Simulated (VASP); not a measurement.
Wanted: the native input for a VASP 6.6.1 run.

```yaml
Task: single point
Functional: r2SCAN
Potentials_or_basis: VASP PAW PBE potentials, release 64 (Cr_pv, O, Fe)
Cutoff: 520 eV
k_mesh: 7 × 7 × 2
Occupations: fermi-dirac, width 0.1 eV
Spin: no spin polarisation
Dipole_correction: no
Further_INCAR_settings: ALGO = Normal; EDIFF = 1e-06; NBANDS = 42
```

Crystal: CrFeO2.

```
Cr O Fe
1.0
     1.36251    2.35993    0.00000
    -1.36251    2.35993    0.00000
     0.00000    0.00000   11.80484
Cr O Fe
2 4 2
Direct
  0.33333 0.33333 0.25000
  0.66667 0.66667 0.75000
  0.33333 0.33333 0.09406
  0.66667 0.66667 0.59406
  0.33333 0.33333 0.40594
  0.66667 0.66667 0.90594
  0.00000 0.00000 0.00000
  0.00000 0.00000 0.50000
```

One way to write it, as run:

POSCAR

```
CrFeO2
1.0
    1.3625051157      2.3599280859      0.0000000000
   -1.3625051157      2.3599280859      0.0000000000
    0.0000000000      0.0000000000     11.8048415009
Cr O Fe
2 4 2
Direct
    0.3333333333      0.3333333333      0.2500000000
    0.6666666667      0.6666666667      0.7500000000
    0.3333333333      0.3333333333      0.0940578914
    0.6666666667      0.6666666667      0.5940578914
    0.3333333333      0.3333333333      0.4059421086
    0.6666666667      0.6666666667      0.9059421086
    0.0000000000      0.0000000000      0.0000000000
    0.0000000000      0.0000000000      0.5000000000
```

INCAR.step1

```
SYSTEM = CrFeO2
PREC     = Accurate       ! precision mode
ENCUT    = 520            ! plane-wave cutoff, eV
ISMEAR   = -1             ! smearing method
SIGMA    = 0.1            ! smearing width, eV
LREAL    = .False.        ! projectors in reciprocal space
LASPH    = .True.         ! aspherical terms in the spheres
NELM     = 100            ! most SCF steps
NBANDS   = 42             ! bands
GGA      = PE             ! functional
ALGO     = Normal         ! electronic algorithm
EDIFF    = 1E-4           ! SCF threshold, eV
LWAVE    = .True.         ! write WAVECAR
LCHARG   = .False.        ! write CHGCAR
```

INCAR.step2

```
SYSTEM = CrFeO2
PREC     = Accurate       ! precision mode
ENCUT    = 520            ! plane-wave cutoff, eV
EDIFF    = 1E-6           ! SCF threshold, eV
ISMEAR   = -1             ! smearing method
SIGMA    = 0.1            ! smearing width, eV
LREAL    = .False.        ! projectors in reciprocal space
LASPH    = .True.         ! aspherical terms in the spheres
NELM     = 100            ! most SCF steps
ALGO     = Normal         ! electronic algorithm
ISIF     = 2              ! what is computed and relaxed
LWAVE    = .False.        ! write WAVECAR
LCHARG   = .False.        ! write CHGCAR
METAGGA  = R2SCAN         ! meta-GGA
LMIXTAU  = .True.       
NBANDS   = 42             ! bands
ISTART   = 1
```

KPOINTS

```
Automatic mesh
0
Gamma
  7 7 2
  0 0 0
```

Potentials or basis: VASP PAW PBE potentials, release 64 (Cr_pv, O, Fe).

Run with:

```bash
$ cat potpaw_PBE.64/Cr_pv/POTCAR potpaw_PBE.64/O/POTCAR potpaw_PBE.64/Fe/POTCAR > POTCAR
$ cp INCAR.step1 INCAR
$ mpirun -np 1 vasp_std > vasp.out
$ cp INCAR.step2 INCAR
$ mpirun -np 1 vasp_std > vasp.out
```

Results of the run:

* Pressure: 2.0 GPa
* Largest force: 0.167 eV/Å
* Band gap on the k mesh: zero (bands 32 and 33 overlap by 0.63 eV)

Caveat: the k points lie up to 0.38 Å⁻¹ apart, too coarse for converged energies and pressures of a metal; the PAW data sets were made with another functional, which shifts forces and pressure a little; the run has no spin polarisation; semilocal functionals often make such compounds metallic where correlation or magnetic order opens a gap, which also shifts bond lengths.

Wall time 4.3 min on 1 thread of Intel(R) Xeon(R) 6975P-C (Granite Rapids) (shared host), peak memory 0.21 GiB.
